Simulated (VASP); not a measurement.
# TaF3 (P1) in VASP: further runs, part 2 of 2

VASP 6.6.1.

## (5) Single point, PBE

The input, INCAR:

```
SYSTEM = TaF3
  PREC = Accurate
  ENCUT = 600
  EDIFF = 1E-6
  ISMEAR = -1
  SIGMA = 0.1
  LREAL = .False.
  LASPH = .True.
  NELM = 120
  ALGO = Normal
  ISIF = 2
  LWAVE = .False.
  LCHARG = .False.
  GGA = PE
  NBANDS = 24
  GGA_COMPAT = .False.
```

The input, KPOINTS:

```
regular mesh
0
Gamma
  3 3 3
  0 0 0
```

The input, POSCAR:

```
TaF3
1.0
    3.9012000000      0.0000000000      0.0000000000
    0.0000000000      3.9012000000      0.0000000000
    0.0000000000      0.0000000000      3.9012000000
Ta F
1 3
Direct
   -0.0024613314      0.0001604347      0.0010498622
    0.5142771393      0.0015993108      0.0019353714
   -0.0084590854      0.4919359657     -0.0121659219
    0.0176239818      0.0049368641      0.5002313528
```

Potentials or basis: VASP PAW PBE potentials, release 64 (Ta_pv, F).

On the command line:

```
$ cat potpaw_PBE.64/Ta_pv/POTCAR potpaw_PBE.64/F/POTCAR > POTCAR
$ mpirun -np 1 vasp_std > vasp.out
```

OUTCAR:

```text
SYSTEM = TaF3
   PREC = Accurate
   ENCUT = 600
   EDIFF = 1E-6
   ISMEAR = -1
   LREAL = .False.
   LASPH = .True.
   NELM = 120
   ISIF = 2
   GGA = PE

 ion  position               nearest neighbor table
   1  0.998  0.000  0.001-   2 1.89   3 1.92   4 1.95   4 1.96   3 1.98   2 2.02
   2  0.514  0.002  0.002-   1 1.89   1 2.02
   3  0.992  0.492  0.988-   1 1.92   1 1.98
   4  0.018  0.005  0.500-   1 1.95   1 1.96

  LATTYP: Found a simple cubic cell.
 ALAT       =     3.9012000000

  Lattice vectors:

 A1 = (   3.9012000000,   0.0000000000,   0.0000000000)
 A2 = (   0.0000000000,   3.9012000000,   0.0000000000)
 A3 = (   0.0000000000,   0.0000000000,   3.9012000000)

Analysis of symmetry for initial positions (statically):
=====================================================================
 Subroutine PRICEL returns:
 Original cell was already a primitive cell.

 Routine SETGRP: Setting up the symmetry group for a
 simple cubic supercell.

 Subroutine GETGRP returns: Found  1 space group operations
 (whereof  1 operations were pure point group operations)
 out of a pool of 48 trial point group operations.

The static configuration has the point symmetry C_1 .

Analysis of symmetry for dynamics (positions and initial velocities):
=====================================================================
 Subroutine PRICEL returns:
 Original cell was already a primitive cell.

 Routine SETGRP: Setting up the symmetry group for a
 simple cubic supercell.

 Subroutine GETGRP returns: Found  1 space group operations
 (whereof  1 operations were pure point group operations)
 out of a pool of 48 trial point group operations.

The dynamic configuration has the point symmetry C_1 .

 Subroutine INISYM returns: Found  1 space group operations
 (whereof  1 operations are pure point group operations),
 and found     1 'primitive' translations

----------------------------------------------------------------------------------------

                                     Primitive cell

  volume of cell :      59.3738

  direct lattice vectors                    reciprocal lattice vectors
     3.901200000  0.000000000  0.000000000     0.256331385  0.000000000  0.000000000
     0.000000000  3.901200000  0.000000000     0.000000000  0.256331385  0.000000000
     0.000000000  0.000000000  3.901200000     0.000000000  0.000000000  0.256331385

  length of vectors
     3.901200000  3.901200000  3.901200000     0.256331385  0.256331385  0.256331385

  position of ions in fractional coordinates (direct lattice)
     0.997538669  0.000160435  0.001049862
     0.514277139  0.001599311  0.001935371
     0.991540915  0.491935966  0.987834078
     0.017623982  0.004936864  0.500231353

  ion indices of the primitive-cell ions
   primitive index   ion index
                 1           1
                 2           2
                 3           3
                 4           4

----------------------------------------------------------------------------------------

 KPOINTS: regular mesh

Automatic generation of k-mesh.
 Grid dimensions read from file:
 generate k-points for:    3    3    3

 Generating k-lattice:

  Cartesian coordinates                     Fractional coordinates (reciprocal lattice)
     0.085443795  0.000000000  0.000000000     0.333333333  0.000000000  0.000000000
     0.000000000  0.085443795  0.000000000     0.000000000  0.333333333  0.000000000
     0.000000000  0.000000000  0.085443795     0.000000000  0.000000000  0.333333333

  Length of vectors
     0.085443795  0.085443795  0.085443795

  Shift w.r.t. Gamma in fractional coordinates (k-lattice)
     0.000000000  0.000000000  0.000000000

 Subroutine IBZKPT returns following result:
 ===========================================

 Found     14 irreducible k-points:

 Following reciprocal coordinates:
            Coordinates               Weight
  0.000000  0.000000  0.000000      1.000000
  0.333333  0.000000  0.000000      2.000000
  0.000000  0.333333  0.000000      2.000000
  0.000000  0.000000  0.333333      2.000000
  0.333333  0.333333  0.000000      2.000000
  0.000000  0.333333  0.333333      2.000000
  0.333333  0.000000  0.333333      2.000000
 -0.333333  0.333333  0.000000      2.000000
 -0.333333  0.000000  0.333333      2.000000
  0.000000 -0.333333  0.333333      2.000000
  0.333333  0.333333  0.333333      2.000000
 -0.333333  0.333333  0.333333      2.000000
 -0.333333 -0.333333  0.333333      2.000000
  0.333333 -0.333333  0.333333      2.000000
   k-points           NKPTS =     14   k-points in BZ     NKDIM =     14   number of bands    NBANDS=     24
   number of dos      NEDOS =    301   number of ions     NIONS =      4
   total plane-waves  NPLWV =  32768
   dimension x,y,z NGX =    32 NGY =   32 NGZ =   32
   dimension x,y,z NGXF=    64 NGYF=   64 NGZF=   64
   ions per type =               1   3
   NGX,Y,Z   is equivalent  to a cutoff of  13.64, 13.64, 13.64 a.u.
   NGXF,Y,Z  is equivalent  to a cutoff of  27.27, 27.27, 27.27 a.u.
 SYSTEM =  TaF3
   PREC   = accura    normal or accurate (medium, high low for compatibility)
   ISTART =      0    job   : 0-new  1-cont  2-samecut
   ICHARG =      2    charge: 1-file 2-atom 10-const
   ISPIN  =      1    spin polarized calculation?
   LNONCOLLINEAR =      F non collinear calculations
   LSORBIT =      F    spin-orbit coupling
   LASPH  =      T    aspherical Exc in radial PAW
   ENCUT  =  600.0 eV  44.10 Ry    6.64 a.u.   7.79  7.79  7.79*2*pi/ulx,y,z
   NELM   =    120;   NELMIN=  2; NELMDL= -5     # of ELM steps
   EDIFF  = 0.1E-05   stopping-criterion for ELM
   LREAL  =      F    real-space projection
   EDIFFG = 0.1E-04   stopping-criterion for IOM
   NSW    =      0    number of steps for IOM
   IBRION =     -1    ionic relax: 0-MD 1-quasi-New 2-CG
   NFREE  =      0    steps in history (QN), initial steepest desc. (CG)
   ISIF   =      2    stress and relaxation
   ISYM   =      2    0-nonsym 1-usesym 2-fastsym
   POTIM  = 0.5000    time-step for ionic-motion
   TEBEG  =    0.0;   TEEND  =   0.0 temperature during run
   PSTRESS=    0.0 pullay stress
   NELECT =      32.0000    total number of electrons
   NUPDOWN=      -1.0000    fix difference up-down
   EMIN   =  10.00;   EMAX   =-10.00  energy-range for DOS
   EFERMI =   0.00;   METHOD = LEGACY
   ISMEAR =    -1;   SIGMA  =   0.10  broadening in eV -4-tet -1-fermi 0-gaus
   EFERMI_NEDOS =   21; number of points for ismear=-14 and -15
   IALGO  =     38    algorithm
   IMIX   =      4    mixing-type and parameters
     AMIX     =   0.40;   BMIX     =  1.00
     AMIX_MAG =   1.60;   BMIX_MAG =  1.00
  volume/ion in A,a.u.               =      14.84       100.17
  Fermi-wavevector in a.u.,A,eV,Ry     =   1.332273  2.517631 24.149685  1.774952
  Thomas-Fermi vector in A             =   2.461221
   LORBIT       =      0    0 simple, 1 ext, 2 COOP (PROOUT), +10 PAW based schemes
   GGA     = PE    functional components
   LHFCALC =     F    Hartree Fock is set to
   AEXX    =    0.0000 exact exchange contribution
   IVDW    =     0    specifies the selected vdW correction
   LEPSILON=     F    determine dielectric tensor
   LRPA    =     F    only Hartree local field effects (RPA)
 non-spin polarized calculation
  energy-cutoff  :      600.00
  volume of cell :       59.37
 maximum number of plane-waves:      2003
   NGX = 15   NGY = 15   NGZ = 15

 number of electron      31.9999992 magnetization

 Free energy of the ion-electron system (eV)
  ---------------------------------------------------
  ext. energy  EPLUGINS =         0.00000000
  ---------------------------------------------------
  free energy    TOTEN  =       -25.85661681 eV

  energy without entropy =      -25.67900248  energy(sigma->0) =      -25.76780965

 E-fermi :   4.9340     XC(G=0):  -9.0596

 val. band max:        4.9317679468   @ k =   0.3333   0.0000   0.3333
 cond. band min:       4.9350723191   @ k =   0.3333   0.0000   0.0000
 fundamental gap:      0.0033043723
 Fermi energy:         4.9339796496

 k-point     1 :       0.0000    0.0000    0.0000
  band No.  band energies     occupation
      1     -32.2271      2.00000
      2     -32.1720      2.00000
      3     -32.1621      2.00000
      4     -24.1155      2.00000
      5     -23.7973      2.00000
      6     -23.7571      2.00000
[... 367 lines left out ...]
     23      12.0905      0.00000
     24      12.1686      0.00000

------------------------ aborting loop because EDIFF is reached ----------------------------------------

  FORCE on cell =-STRESS in cart. coord.  units (eV):
  Direction    XX          YY          ZZ          XY          YZ          ZX
  --------------------------------------------------------------------------------------
  -------------------------------------------------------------------------------------
  Total       10.4663825     10.2948372     10.0636810     -0.0240520     -0.0364944     -0.0056050
  in kB      282.4311123    277.8020315    271.5643763     -0.6490343     -0.9847872     -0.1512487
  external PRESSURE =     277.2658400 kB  Pullay stress =       0.0000000 kB

 VOLUME and BASIS-vectors are now :
 -----------------------------------------------------------------------------
  energy-cutoff  :      600.00
  volume of cell :       59.37
      direct lattice vectors                 reciprocal lattice vectors
     3.901200000  0.000000000  0.000000000     0.256331385  0.000000000  0.000000000
     0.000000000  3.901200000  0.000000000     0.000000000  0.256331385  0.000000000
     0.000000000  0.000000000  3.901200000     0.000000000  0.000000000  0.256331385

 POSITION                                       TOTAL-FORCE (eV/Angst)
 -----------------------------------------------------------------------------------
      3.89160      0.00063      0.00410         2.537422     -1.115919     -0.236912
      2.00630      0.00624      0.00755        -2.420884     -0.019814      0.000684
      3.86820      1.91914      3.85374         0.029028      1.178889      0.117403
      0.06875      0.01926      1.95150        -0.145566     -0.043156      0.118825
 -----------------------------------------------------------------------------------
    total drift:                                0.000347      0.001509      0.000687

  FREE ENERGIE OF THE ION-ELECTRON SYSTEM (eV)
  ---------------------------------------------------
  free  energy   TOTEN  =       -25.8566168111 eV

  energy  without entropy=      -25.6790024830  energy(sigma->0) =      -25.76780965
```

OSZICAR:

```text
N       E                     dE             d eps       ncg     rms          rms(c)
DAV:   1     0.298982784018E+03    0.29898E+03   -0.19608E+04   672   0.147E+03
DAV:   2    -0.128280223529E+02   -0.31181E+03   -0.30039E+03   856   0.401E+02
DAV:   3    -0.278959949222E+02   -0.15068E+02   -0.14971E+02   864   0.857E+01
DAV:   4    -0.280255082192E+02   -0.12951E+00   -0.12948E+00   696   0.902E+00
DAV:   5    -0.280269852756E+02   -0.14771E-02   -0.14765E-02   896   0.926E-01    0.308E+01
DAV:   6    -0.258588311640E+02    0.21682E+01   -0.76210E+00   688   0.250E+01    0.158E+01
DAV:   7    -0.258559041569E+02    0.29270E-02   -0.18479E-01   744   0.369E+00    0.872E+00
DAV:   8    -0.258561897357E+02   -0.28558E-03   -0.19855E-02   840   0.150E+00    0.132E+00
DAV:   9    -0.258556659665E+02    0.52377E-03   -0.20836E-03   760   0.378E-01    0.858E-02
DAV:  10    -0.258564995810E+02   -0.83361E-03   -0.77318E-04   672   0.182E-01    0.156E-02
DAV:  11    -0.258565971512E+02   -0.97570E-04   -0.80983E-05   728   0.485E-02    0.112E-02
DAV:  12    -0.258566141298E+02   -0.16979E-04   -0.17453E-05   688   0.230E-02    0.222E-03
DAV:  13    -0.258566159714E+02   -0.18416E-05   -0.10122E-06   672   0.483E-03    0.211E-03
DAV:  14    -0.258566168111E+02   -0.83974E-06   -0.84048E-07   496   0.416E-03
   1 F= -.25856617E+02 E0= -.25767810E+02  d E =-.177614E+00
```

Run time: 15 s. Hardware: 1 thread of Intel Xeon 6975P-C (Granite Rapids), shared host; peak memory 0.18 GiB.

What came out:

```
Free energy            : -25.8566 eV
Pressure               : 27.7 GPa
Largest force          : 2.782 eV/Å
Band gap on the k mesh : zero (band 16 reaches 5.87 eV, above the bottom of band 17 at 3.72 eV)
```

Forces in eV/Å, atoms in the order of the input:
```
Ta   2.537 -1.116 -0.237
F   -2.421 -0.020  0.001
F    0.029  1.179  0.117
F   -0.146 -0.043  0.119
```

Caveat: the k points lie up to 0.54 Å⁻¹ apart; spin-orbit coupling is left out, which moves the levels of the heavy elements; forces of over 1 eV/Å act on the atoms, so gaps and moduli don't describe the material at rest.
